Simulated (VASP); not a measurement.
# ScIr3 (Pm-3m) in VASP: notebook, part 2 of 2

VASP 6.6.1. The steps go on from the part before.

### 3 Relaxation of cell and atoms, LDA

This run uses another cell than the first one, of 15.15 Å³/atom.

INCAR reads:

```
SYSTEM = ScIr3
  ALGO = Normal
  EDIFF = 1E-7
  EDIFFG = -0.002
  ENCUT = 500
  GGA = CA
  GGA_COMPAT = .False.
  IBRION = 2
  ISIF = 3
  ISMEAR = -1
  LASPH = .True.
  LCHARG = .False.
  LREAL = .False.
  LWAVE = .False.
  NELM = 120
  NELMIN = 4
  NSW = 100
  PREC = Accurate
  SIGMA = 0.1
```

KPOINTS reads:

```
k-points
0
Gamma
  10 10 10
  0 0 0
```

POSCAR reads:

```
ScIr3
1.0
    3.9276704000      0.0000000000      0.0000000000
    0.0000000000      3.9276704000      0.0000000000
    0.0000000000      0.0000000000      3.9276704000
Sc Ir
1 3
Direct
    0.0000000000      0.0000000000      0.0000000000
    0.0000000000      0.5000000000      0.5000000000
    0.5000000000      0.5000000000      0.0000000000
    0.5000000000      0.0000000000      0.5000000000
```

Potentials or basis: VASP PAW LDA potentials, release 64 (Sc_sv, Ir).

Started as:

```console
$ cat potpaw_LDA.64/Sc_sv/POTCAR potpaw_LDA.64/Ir/POTCAR > POTCAR
$ mpirun -np 1 vasp_std > vasp.out
```

OUTCAR:

```text
SYSTEM = ScIr3
   EDIFF = 1E-7
   EDIFFG = -0.002
   ENCUT = 500
   GGA = CA
   IBRION = 2
   ISIF = 3
   ISMEAR = -1
   LASPH = .True.
   LREAL = .False.
   NELM = 120
   NELMIN = 4
   NSW = 100
   PREC = Accurate

 ion  position               nearest neighbor table
   1  0.000  0.000  0.000-   2 2.78   3 2.78   4 2.78   2 2.78   4 2.78   2 2.78   3 2.78   2 2.78
                             3 2.78   4 2.78   4 2.78   3 2.78
   2  0.000  0.500  0.500-   1 2.78   3 2.78   4 2.78   1 2.78   3 2.78   1 2.78   4 2.78   1 2.78
                             3 2.78   4 2.78   3 2.78   4 2.78
   3  0.500  0.500  0.000-   1 2.78   2 2.78   4 2.78   2 2.78   4 2.78   1 2.78   4 2.78   4 2.78
                             1 2.78   2 2.78   2 2.78   1 2.78
   4  0.500  0.000  0.500-   1 2.78   2 2.78   3 2.78   1 2.78   3 2.78   2 2.78   3 2.78   3 2.78
                             1 2.78   2 2.78   1 2.78   2 2.78

  LATTYP: Found a simple cubic cell.
 ALAT       =     3.9276704000

  Lattice vectors:

 A1 = (   3.9276704000,   0.0000000000,   0.0000000000)
 A2 = (   0.0000000000,   3.9276704000,   0.0000000000)
 A3 = (   0.0000000000,   0.0000000000,   3.9276704000)

Analysis of symmetry for initial positions (statically):
[... 184 lines left out ...]
  --------------------------------------------------------------------------------------
  -------------------------------------------------------------------------------------
  Total       -3.7067710     -3.7067710     -3.7067710     -0.0000000      0.0000000     -0.0000000
  in kB      -98.0169617    -98.0169617    -98.0169617     -0.0000000      0.0000000     -0.0000000
  external PRESSURE =     -98.0169617 kB  Pullay stress =       0.0000000 kB
[... 215 lines left out ...]
--------------------------------------- Ionic step        7  -------------------------------------------

 number of electron      37.9999988 magnetization

 Free energy of the ion-electron system (eV)
  ---------------------------------------------------
  ext. energy  EPLUGINS =         0.00000000
  ---------------------------------------------------
  free energy    TOTEN  =       -40.30463004 eV

  energy without entropy =      -40.17804773  energy(sigma->0) =      -40.24133888

 E-fermi :   8.5101     XC(G=0): -13.5999

 val. band max:        8.5089324093   @ k =   0.5000   0.3000   0.3000
 cond. band min:       8.5231961889   @ k =   0.3000   0.0000   0.0000
 fundamental gap:      0.0142637796
 Fermi energy:         8.5101271143

 k-point     1 :       0.0000    0.0000    0.0000
  band No.  band energies     occupation
      1     -38.9928      2.00000
      2     -18.0610      2.00000
      3     -18.0610      2.00000
      4     -18.0610      2.00000
      5      -0.7375      2.00000
      6       2.1072      2.00000
[... 613 lines left out ...]
     22      11.5351      0.00000
     23      11.7986      0.00000

 [... further k-points ...]

------------------------ aborting loop because EDIFF is reached ----------------------------------------

  FORCE on cell =-STRESS in cart. coord.  units (eV):
  Direction    XX          YY          ZZ          XY          YZ          ZX
  --------------------------------------------------------------------------------------
  -------------------------------------------------------------------------------------
  Total       -0.0000825     -0.0000825     -0.0000825      0.0000000      0.0000000     -0.0000000
  in kB       -0.0022631     -0.0022631     -0.0022631      0.0000000      0.0000000     -0.0000000
  external PRESSURE =      -0.0022631 kB  Pullay stress =       0.0000000 kB
[... 19 lines left out ...]
  FREE ENERGIE OF THE ION-ELECTRON SYSTEM (eV)
  ---------------------------------------------------
  free  energy   TOTEN  =       -40.3046300351 eV

  energy  without entropy=      -40.1780477293  energy(sigma->0) =      -40.24133888

 reached required accuracy - stopping structural energy minimisation
```

CONTCAR:

```text
ScIr3
   1.00000000000000
     3.8791320375292875   -0.0000000000000000   -0.0000000000000000
    -0.0000000000000000    3.8791320375292875    0.0000000000000000
    -0.0000000000000000    0.0000000000000000    3.8791320375292875
  Sc              Ir
     1     3
Direct
     0.0000000000000000    0.0000000000000000    0.0000000000000000
     0.0000000000000000    0.5000000000000000    0.5000000000000000
     0.5000000000000000    0.5000000000000000    0.0000000000000000
     0.5000000000000000    0.0000000000000000    0.5000000000000000

  0.00000000E+00  0.00000000E+00  0.00000000E+00
  0.00000000E+00  0.00000000E+00  0.00000000E+00
  0.00000000E+00  0.00000000E+00  0.00000000E+00
  0.00000000E+00  0.00000000E+00  0.00000000E+00
```

Wall time 4.7 min (1 thread of Intel Xeon 6975P-C, shared host); peak memory 0.21 GiB.

What came out:

```
Free energy                           : -40.3046 eV
Relaxed volume                        : 14.59 Å³/atom
Relaxed cell                          : a = 3.879 Å, b = 3.879 Å, c = 3.879 Å, α = 90.00°, β = 90.00°, γ = 90.00°
Space group after relaxing (to 0.1 Å) : Pm-3m (No. 221)
Energy gained by relaxing             : 17.6 meV/atom
Ionic steps                           : 7
Pressure after relaxing               : 0.0 GPa
Band gap on the k mesh                : zero (bands 19 and 20 overlap by 2.74 eV)
```

The path:
```
step  energy change (eV)  largest force (eV/Å)  pressure (GPa)  volume (Å³)
   1              0.0000                0.0000           -9.80        60.59
   2              0.5027                0.0000           36.40        52.82
   3             -0.0702                0.0000           -0.42        58.46
   4             -0.0703                0.0000           -0.06        58.38
   5             -0.0703                0.0000            0.16        58.34
   6             -0.0702                0.0000           -0.36        58.44
   7             -0.0703                0.0000            0.00        58.37
```

Final structure:
```
CELL_PARAMETERS angstrom
3.87913 0.00000 0.00000
0.00000 3.87913 0.00000
0.00000 0.00000 3.87913
ATOMIC_POSITIONS crystal
Sc 0.00000 0.00000 0.00000
Ir 0.00000 0.50000 0.50000
Ir 0.50000 0.50000 0.00000
Ir 0.50000 0.00000 0.50000
```

Levels at points of the mesh, in eV from the Fermi level:
```csv
k point,band 17,band 18,band 19,band 20,band 21,band 22
"(0.00, 0.00, 0.00)",1.56,2.09,2.09,2.09,3.11,3.11
"(0.50, 0.00, 0.00)",-1.00,-0.96,-0.96,0.48,2.09,2.43
"(0.50, 0.50, 0.00)",-1.59,-1.59,-0.70,-0.65,-0.44,3.09
"(0.50, 0.50, 0.50)",-0.09,0.97,0.97,0.97,1.55,1.55
```

Caveat: spin-orbit coupling is left out, which moves the levels of the heavy elements.

### 4 Relaxation of cell and atoms, LDA

This run uses another cell than the first one, of 15.15 Å³/atom.

INCAR reads:

```
SYSTEM = ScIr3
PREC = Accurate ; ENCUT = 500
EDIFF = 1E-7 ; ISMEAR = -1
SIGMA = 0.1 ; LREAL = .FALSE.
LASPH = .TRUE. ; NELM = 120
ALGO = Normal ; ISIF = 3
LWAVE = .FALSE. ; LCHARG = .FALSE.
GGA = CA ; IBRION = 2
NSW = 100 ; EDIFFG = -0.002
GGA_COMPAT = .FALSE. ; NELMIN = 4
```

KPOINTS reads:

```
Automatic mesh
0
G
  15 15 15
  0 0 0
```

POSCAR is that of step 3.

Started as:

```console
$ cat potpaw_LDA.64/Sc_sv/POTCAR potpaw_LDA.64/Ir/POTCAR > POTCAR
$ mpirun -np 1 vasp_std > vasp.out
```

Wall time 9.2 min (1 thread of Intel Xeon 6975P-C, shared host); peak memory 0.28 GiB.

Results (log left out):

```yaml
Free_energy: -40.3050 eV
Relaxed_volume: 14.59 Å³/atom
Relaxed_cell: a = 3.879 Å, b = 3.879 Å, c = 3.879 Å, α = 90.00°, β = 90.00°, γ = 90.00°
Space_group_after_relaxing_to_0.1_Å: Pm-3m (No. 221)
Energy_gained_by_relaxing: 17.6 meV/atom
Ionic_steps: 7
Pressure_after_relaxing: 0.0 GPa
Band_gap_on_the_k_mesh: zero (bands 19 and 20 overlap by 2.69 eV)
```

The path:
```
step  energy change (eV)  largest force (eV/Å)  pressure (GPa)  volume (Å³)
   1              0.0000                0.0000           -9.80        60.59
   2              0.5022                0.0000           36.38        52.82
   3             -0.0702                0.0000           -0.42        58.46
   4             -0.0704                0.0000           -0.06        58.38
   5             -0.0703                0.0000            0.16        58.34
   6             -0.0703                0.0000           -0.36        58.44
   7             -0.0704                0.0000            0.00        58.37
```

Final structure:
```
Sc Ir
1.0
     3.87911    0.00000    0.00000
     0.00000    3.87911    0.00000
     0.00000    0.00000    3.87911
Sc Ir
1 3
Cartesian
  0.0000 0.0000 0.0000
  0.0000 1.9396 1.9396
  1.9396 1.9396 0.0000
  1.9396 0.0000 1.9396
```

Levels at points of the mesh, in eV from the Fermi level:
```
           k point  band 17  band 18  band 19  band 20  band 21  band 22
(0.00, 0.00, 0.00)     1.56     2.09     2.09     2.09     3.11     3.11
```

Caveat: spin-orbit coupling is left out, which moves the levels of the heavy elements.

### 5 Summary

```csv
task,cell,k mesh,gap on the mesh (eV),pressure (GPa),relaxed volume (Å³/atom)
single point,"a = 3.871 Å, 4 atoms",15 × 15 × 15,none,1.8,-
relaxation of cell and atoms,"relaxed from a = 3.928 Å, 4 atoms",10 × 10 × 10,none,0.0,14.59
relaxation of cell and atoms,"relaxed from a = 3.928 Å, 4 atoms",15 × 15 × 15,none,0.0,14.59
```

Alike in all rows: level LDA; potentials or basis VASP PAW LDA potentials, release 64 (Sc_sv, Ir); no spin polarisation; cutoff (eV) 500; smearing fermi-dirac 0.1 eV.

Caveats: spin-orbit coupling is left out, which moves the levels of the heavy elements.

Total energies depend on the potentials used, so only differences within one code and one set of settings carry meaning.
